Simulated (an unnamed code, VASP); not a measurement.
# Two plane-wave programs on SiO2

Contents of POSCAR:

```
SiO2
1.0
    5.0605222284      0.0000000000      0.0000000000
   -2.5302611142      4.3825408062      0.0000000000
    0.0000000000      0.0000000000      5.5413533100
Si O
3 6
Direct
    0.5000000000      0.0000000000      0.0000000000
    0.5000000000      0.5000000000      0.6666666667
    0.0000000000      0.5000000000      0.3333333333
    0.2086053700      0.7913946300      0.1666666667
    0.2086053700      0.4172107400      0.5000000000
    0.4172107400      0.2086053700      0.8333333333
    0.7913946300      0.2086053700      0.1666666667
    0.7913946300      0.5827892600      0.5000000000
    0.5827892600      0.7913946300      0.8333333333
```

The input INCAR.step1:

```
SYSTEM = SiO2
  ALGO = Normal
  EDIFF = 1E-5
  ENCUT = 520
  GGA = PE
  GGA_COMPAT = .FALSE.
  ISIF = 2
  ISMEAR = -1
  KPAR = 4
  LASPH = .TRUE.
  LCHARG = .FALSE.
  LREAL = .FALSE.
  LWAVE = .TRUE.
  NBANDS = 34
  NELM = 120
  PREC = Accurate
  SIGMA = 0.05
```

INCAR.step2

```
SYSTEM = SiO2
  AEXX = 0.25
  ALGO = Normal
  EDIFF = 1E-6
  ENCUT = 520
  GGA = PE
  GGA_COMPAT = .FALSE.
  ISIF = 2
  ISMEAR = -1
  ISTART = 1
  KPAR = 4
  LASPH = .TRUE.
  LCHARG = .FALSE.
  LHFCALC = .TRUE.
  LREAL = .FALSE.
  LWAVE = .FALSE.
  NBANDS = 34
  NELM = 120
  PREC = Accurate
  PRECFOCK = Fast
  SIGMA = 0.05
```

KPOINTS

```
k-points
0
G
  4 4 4
  0 0 0
```

File input:

```
crystal:
  lattice:
    - [5.0605222284, 0.0, 0.0]
    - [-2.5302611142, 4.3825408062, 0.0]
    - [0.0, 0.0, 5.54135331]
  atoms:
    - { symbol: Si, position: [0.5, 0.0, 0.0] }
    - { symbol: Si, position: [0.5, 0.5, 0.6666666667] }
    - { symbol: Si, position: [0.0, 0.5, 0.3333333333] }
    - { symbol: O, position: [0.20860537, 0.79139463, 0.1666666667] }
    - { symbol: O, position: [0.20860537, 0.41721074, 0.5] }
    - { symbol: O, position: [0.41721074, 0.20860537, 0.8333333333] }
    - { symbol: O, position: [0.79139463, 0.20860537, 0.1666666667] }
    - { symbol: O, position: [0.79139463, 0.58278926, 0.5] }
    - { symbol: O, position: [0.58278926, 0.79139463, 0.8333333333] }
hamiltonian:
  xc: pbe0
  pseudopotentials: { kind: paw }
kpoints:
  mp_grid: { grid: [4, 4, 4] }
scf:
  occupations: { method: fermi_dirac, width: 0.05 }
output:
  forces: true
  stress: true
  eigenvalues: true
```

Alike in both runs: task single point; functional PBE0; k mesh 4 × 4 × 4; occupations fermi-dirac, width 0.05 eV; no spin polarisation.

|  | VASP | unnamed code |
| --- | --- | --- |
| version | VASP 6.6.1 | unnamed code |
| potentials or method | VASP PAW PBE potentials, release 64 (Si, O) | unnamed-code PAW |
| plane-wave cutoff (eV) | 520 | 420 |
| valence electrons in the cell | 48 | 48 |

```tsv
	VASP	unnamed code	unnamed code less VASP
gap on the k mesh at the Fermi level (eV)	8.28	8.27	-0.004
least direct gap on the mesh (eV)	8.48	8.47	-0.007
pressure (GPa)	-0.1	0.0	+0.10
rms of the force components (eV/Å)	0.021	0.010	-0.0105
```

Atom by atom the forces differ by 0.011 eV/Å (rms over components).

How long it took:

- unnamed code: 20 s of wall time on 1 NVIDIA H100 GPU, with 2 threads of an AMD EPYC 7R13 (Zen 3).

Each time is that of a single run on a shared host, so it is rough. A time includes anything else that the run computed. The unnamed code was a development build.
